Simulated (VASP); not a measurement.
# As in VASP: single point with PBEsol

Aim: the single point of As with PBEsol.

Program: VASP 6.6.1. These are calculated values, not measurements. Logs are shortened: lines on timing, memory, paths and dates and some standing lists are left out, and cuts for length are marked.

## Step 1: The cell of the first run

The cell holds a sheet with vacuum, 2 atoms: a = 3.544 Å, b = 3.544 Å, c = 26.600 Å, α = 90.00°, β = 90.00°, γ = 120.00°.

## Step 2: Single point, PBEsol

INCAR reads:

```
ALGO     = Normal         # electronic algorithm
DIPOL    = 0.5 0.5 0.289
EDIFF    = 1E-6           # SCF threshold, eV
ENCUT    = 400            # plane-wave cutoff, eV
GGA      = PS             # functional
GGA_COMPAT= F            
IDIPOL   = 3            
ISIF     = 2              # what is computed and relaxed
ISMEAR   = 0              # smearing method
LASPH    = T              # aspherical terms in the spheres
LCHARG   = T              # write CHGCAR
LDIPOL   = T            
LELF     = T              # ELF
LREAL    = F              # projectors in reciprocal space
LVACPOTAV= T            
LVHAR    = T            
LWAVE    = F              # write WAVECAR
NBANDS   = 12             # bands
NELM     = 120            # most SCF steps
NELMDL   = -8           
PREC     = Accurate       # precision mode
SIGMA    = 0.03           # smearing width, eV
```

KPOINTS reads:

```
k-points
0
Gamma
  12 12 1
```

POSCAR reads:

```
As
1.0
    3.5441019778      0.0000000000      0.0000000000
   -1.7720509889      3.0692823464      0.0000000000
    0.0000000000      0.0000000000     26.6000000028
As
2
Direct
    0.3333333333      0.6666666667      0.2633536688
    0.6666666667      0.3333333333      0.3155936995
```

Potentials or basis: VASP PAW PBE potentials, release 64 (As).

Command:

```console
> cat potpaw_PBE.64/As/POTCAR > POTCAR
> mpirun -np 1 vasp_std > vasp.out
```

OUTCAR:

```text
EDIFF = 1E-6
   ENCUT = 400
   GGA = PS
   ISIF = 2
   ISMEAR = 0
   LASPH = T
   LREAL = F
   NELM = 120
   NELMDL = -8
   PREC = Accurate

 ion  position               nearest neighbor table
   1  0.333  0.667  0.263-   2 2.47   2 2.47   2 2.47
   2  0.667  0.333  0.316-   1 2.47   1 2.47   1 2.47

  LATTYP: Found a hexagonal cell.
 ALAT       =     3.5441019778
 C/A-ratio  =     7.5054273747

  Lattice vectors:

 A1 = (   3.5441019778,   0.0000000000,   0.0000000000)
 A2 = (  -1.7720509889,   3.0692823464,   0.0000000000)
 A3 = (   0.0000000000,   0.0000000000,  26.6000000028)

Analysis of symmetry for initial positions (statically):
=====================================================================
 Subroutine PRICEL returns:
 Original cell was already a primitive cell.

 Routine SETGRP: Setting up the symmetry group for a
 hexagonal supercell.

 Subroutine GETGRP returns: Found 12 space group operations
 (whereof  6 operations were pure point group operations)
 out of a pool of 24 trial point group operations.

The static configuration has the point symmetry C_3v.
 The point group associated with its full space group is D_3d.

Analysis of symmetry for dynamics (positions and initial velocities):
=====================================================================
 Subroutine PRICEL returns:
 Original cell was already a primitive cell.

 Routine SETGRP: Setting up the symmetry group for a
 hexagonal supercell.

 Subroutine GETGRP returns: Found 12 space group operations
 (whereof  6 operations were pure point group operations)
 out of a pool of 24 trial point group operations.

The dynamic configuration has the point symmetry C_3v.
 The point group associated with its full space group is D_3d.

 Subroutine INISYM returns: Found 12 space group operations
 (whereof  6 operations are pure point group operations),
 and found     1 'primitive' translations

----------------------------------------------------------------------------------------

                                     Primitive cell

  volume of cell :     289.3508

  direct lattice vectors                    reciprocal lattice vectors
     3.544101978  0.000000000  0.000000000     0.282158924  0.162904531  0.000000000
    -1.772050989  3.069282346  0.000000000     0.000000000  0.325809061  0.000000000
     0.000000000  0.000000000 26.600000003     0.000000000  0.000000000  0.037593985

  length of vectors
     3.544101978  3.544101978 26.600000003     0.325809061  0.325809061  0.037593985

  position of ions in fractional coordinates (direct lattice)
     0.333333333  0.666666667  0.263353669
     0.666666667  0.333333333  0.315593699

  ion indices of the primitive-cell ions
   primitive index   ion index
                 1           1
                 2           2

----------------------------------------------------------------------------------------

 KPOINTS: k-points

Automatic generation of k-mesh.
 Grid dimensions read from file:
 generate k-points for:   12   12    1

 Generating k-lattice:

  Cartesian coordinates                     Fractional coordinates (reciprocal lattice)
     0.023513244  0.013575378  0.000000000     0.083333333  0.000000000  0.000000000
     0.000000000  0.027150755  0.000000000     0.000000000  0.083333333  0.000000000
     0.000000000  0.000000000  0.037593985     0.000000000  0.000000000  1.000000000

  Length of vectors
     0.027150755  0.027150755  0.037593985

  Shift w.r.t. Gamma in fractional coordinates (k-lattice)
     0.000000000  0.000000000  0.000000000

 Subroutine IBZKPT returns following result:
 ===========================================

 Found     19 irreducible k-points:

 Following reciprocal coordinates:
            Coordinates               Weight
  0.000000  0.000000  0.000000      1.000000
  0.083333 -0.000000  0.000000      6.000000
  0.166667 -0.000000  0.000000      6.000000
  0.250000 -0.000000  0.000000      6.000000
  0.333333 -0.000000  0.000000      6.000000
  0.416667 -0.000000  0.000000      6.000000
[... 11 lines left out ...]
  0.333333  0.250000  0.000000     12.000000
  0.333333  0.333333  0.000000      2.000000
   k-points           NKPTS =     19   k-points in BZ     NKDIM =     19   number of bands    NBANDS=     12
   number of dos      NEDOS =    301   number of ions     NIONS =      2
   total plane-waves  NPLWV = 103680
   dimension x,y,z NGX =    24 NGY =   24 NGZ =  180
   dimension x,y,z NGXF=    48 NGYF=   48 NGZF=  360
   ions per type =               2
   NGX,Y,Z   is equivalent  to a cutoff of  11.26, 11.26, 11.25 a.u.
   NGXF,Y,Z  is equivalent  to a cutoff of  22.52, 22.52, 22.50 a.u.
 SYSTEM =  unknown system
   PREC   = accura    normal or accurate (medium, high low for compatibility)
   ISTART =      0    job   : 0-new  1-cont  2-samecut
   ICHARG =      2    charge: 1-file 2-atom 10-const
   ISPIN  =      1    spin polarized calculation?
   LNONCOLLINEAR =      F non collinear calculations
   LSORBIT =      F    spin-orbit coupling
   LASPH  =      T    aspherical Exc in radial PAW
   ENCUT  =  400.0 eV  29.40 Ry    5.42 a.u.   5.78  5.78 43.38*2*pi/ulx,y,z
   NELM   =    120;   NELMIN=  2; NELMDL= -8     # of ELM steps
   EDIFF  = 0.1E-05   stopping-criterion for ELM
   LREAL  =      F    real-space projection
   EDIFFG = 0.1E-04   stopping-criterion for IOM
   NSW    =      0    number of steps for IOM
   IBRION =     -1    ionic relax: 0-MD 1-quasi-New 2-CG
   NFREE  =      0    steps in history (QN), initial steepest desc. (CG)
   ISIF   =      2    stress and relaxation
   ISYM   =      2    0-nonsym 1-usesym 2-fastsym
   POTIM  = 0.5000    time-step for ionic-motion
   TEBEG  =    0.0;   TEEND  =   0.0 temperature during run
   PSTRESS=    0.0 pullay stress
   NELECT =      10.0000    total number of electrons
   NUPDOWN=      -1.0000    fix difference up-down
   EMIN   =  10.00;   EMAX   =-10.00  energy-range for DOS
   EFERMI =   0.00;   METHOD = LEGACY
   ISMEAR =     0;   SIGMA  =   0.03  broadening in eV -4-tet -1-fermi 0-gaus
   EFERMI_NEDOS =   21; number of points for ismear=-14 and -15
   IALGO  =     38    algorithm
   IMIX   =      4    mixing-type and parameters
     AMIX     =   0.40;   BMIX     =  1.00
     AMIX_MAG =   1.60;   BMIX_MAG =  1.00
  volume/ion in A,a.u.               =     144.68       976.32
  Fermi-wavevector in a.u.,A,eV,Ry     =   0.533253  1.007702  3.868935  0.284359
  Thomas-Fermi vector in A             =   1.557114
   LORBIT       =      0    0 simple, 1 ext, 2 COOP (PROOUT), +10 PAW based schemes
   GGA     = PS    functional components
   LHFCALC =     F    Hartree Fock is set to
   AEXX    =    0.0000 exact exchange contribution
   IVDW    =     0    specifies the selected vdW correction
   LEPSILON=     F    determine dielectric tensor
   LRPA    =     F    only Hartree local field effects (RPA)
 non-spin polarized calculation
 Gauss-broadening in eV      SIGMA  =   0.03
  energy-cutoff  :      400.00
  volume of cell :      289.35
 maximum number of plane-waves:      5284
 NGX is ok and might be reduce to    24

 dipolmoment           0.000000      0.000000     -0.000005 electrons x Angstroem

 number of electron      10.0000002 magnetization

 dipolmoment           0.000000      0.000000      0.000001 electrons x Angstroem

 Free energy of the ion-electron system (eV)
  ---------------------------------------------------
  ext. energy  EPLUGINS =         0.00000000
  ---------------------------------------------------
  free energy    TOTEN  =       -10.01100529 eV

  energy without entropy =      -10.01100529  energy(sigma->0) =      -10.01100529

 E-fermi :  -3.6784     XC(G=0):  -1.9978

 val. band max:       -3.8724496638   @ k =   0.0000   0.0000   0.0000
 cond. band min:      -2.3868265192   @ k =   0.3333  -0.0000   0.0000
 fundamental gap:      1.4856231446
 Fermi energy:        -3.6783785745

 k-point     1 :       0.0000    0.0000    0.0000
  band No.  band energies     occupation
      1     -17.7549      2.00000
      2     -11.1996      2.00000
      3      -4.6148      2.00000
      4      -3.8724      2.00000
      5      -3.8724      2.00000
      6      -1.7942      0.00000
      7      -0.3207      0.00000
      8      -0.3207      0.00000
      9       0.9775      0.00000
     10       1.2387      0.00000
     11       1.6288      0.00000
     12       1.9119      0.00000

 k-point     2 :       0.0833   -0.0000    0.0000
  band No.  band energies     occupation
      1     -17.6578      2.00000
      2     -11.1749      2.00000
      3      -4.8238      2.00000
      4      -4.5621      2.00000
      5      -4.0967      2.00000
      6      -1.1887      0.00000
      7      -0.4092      0.00000
      8      -0.0920      0.00000
      9       1.1184      0.00000
     10       1.3508      0.00000
     11       1.7389      0.00000
     12       2.0266      0.00000

 k-point     3 :       0.1667   -0.0000    0.0000
  band No.  band energies     occupation
      1     -17.3693      2.00000
      2     -11.1497      2.00000
      3      -6.2465      2.00000
      4      -4.5887      2.00000
      5      -4.4403      2.00000
      6      -1.6320      0.00000
      7       0.3472      0.00000
      8       0.3485      0.00000
      9       1.4655      0.00000
     10       1.7023      0.00000
     11       2.0663      0.00000
     12       2.3579      0.00000
[... 211 lines left out ...]
 k-point    18 :       0.3333    0.2500    0.0000
  band No.  band energies     occupation
      1     -14.6603      2.00000
      2     -13.3713      2.00000
      3      -8.3166      2.00000
      4      -6.5203      2.00000
      5      -5.5552      2.00000
      6      -1.8050      0.00000
      7       0.1830      0.00000
      8       0.8517      0.00000
      9       3.8583      0.00000
     10       4.4869      0.00000
     11       4.8198      0.00000
     12       5.3122      0.00000

 k-point    19 :       0.3333    0.3333    0.0000
  band No.  band energies     occupation
      1     -13.9961      2.00000
      2     -13.9961      2.00000
      3      -8.5700      2.00000
      4      -6.0120      2.00000
      5      -6.0120      2.00000
      6      -2.0740      0.00000
      7       0.7017      0.00000
      8       0.7017      0.00000
      9       4.1785      0.00000
     10       5.1837      0.00000
     11       5.1838      0.00000
     12       5.8808      0.00000

------------------------ aborting loop because EDIFF is reached ----------------------------------------

  FORCE on cell =-STRESS in cart. coord.  units (eV):
  Direction    XX          YY          ZZ          XY          YZ          ZX
  --------------------------------------------------------------------------------------
  -------------------------------------------------------------------------------------
  Total        0.1084848      0.1084848      0.1509913      0.0000000      0.0000000      0.0000000
  in kB        0.6006960      0.6006960      0.8360608      0.0000000      0.0000000      0.0000000
  external PRESSURE =       0.6791509 kB  Pullay stress =       0.0000000 kB

 VOLUME and BASIS-vectors are now :
 -----------------------------------------------------------------------------
  energy-cutoff  :      400.00
  volume of cell :      289.35
      direct lattice vectors                 reciprocal lattice vectors
     3.544101978  0.000000000  0.000000000     0.282158924  0.162904531  0.000000000
    -1.772050989  3.069282346  0.000000000     0.000000000  0.325809061  0.000000000
     0.000000000  0.000000000 26.600000003     0.000000000  0.000000000  0.037593985

 POSITION                                       TOTAL-FORCE (eV/Angst)
 -----------------------------------------------------------------------------------
     -0.00000      2.04619      7.00521        -0.000000      0.000000     -0.114406
      1.77205      1.02309      8.39479         0.000000      0.000000      0.114406
 -----------------------------------------------------------------------------------
    total drift:                               -0.000000     -0.000000      0.000011

  FREE ENERGIE OF THE ION-ELECTRON SYSTEM (eV)
  ---------------------------------------------------
  free  energy   TOTEN  =       -10.0110052922 eV

  energy  without entropy=      -10.0110052922  energy(sigma->0) =      -10.01100529

 vacuum level on the upper side and lower side of the slab         1.454         1.454
```

Wall time 62 s (1 thread of Intel Xeon 8481C, shared host); peak memory 0.3 GiB.

What came out:

| Item | Value |
| --- | --- |
| Free energy | -10.0110 eV |
| Largest force | 0.114 eV/Å |
| Band gap on the k mesh | 1.49 eV (least direct gap 2.08 eV) |

Forces on the atoms (eV/Å):
```
As   0.000  0.000 -0.114
As   0.000  0.000  0.114
```

Caveat: the PAW data sets were made with another functional, which shifts forces and pressure a little.
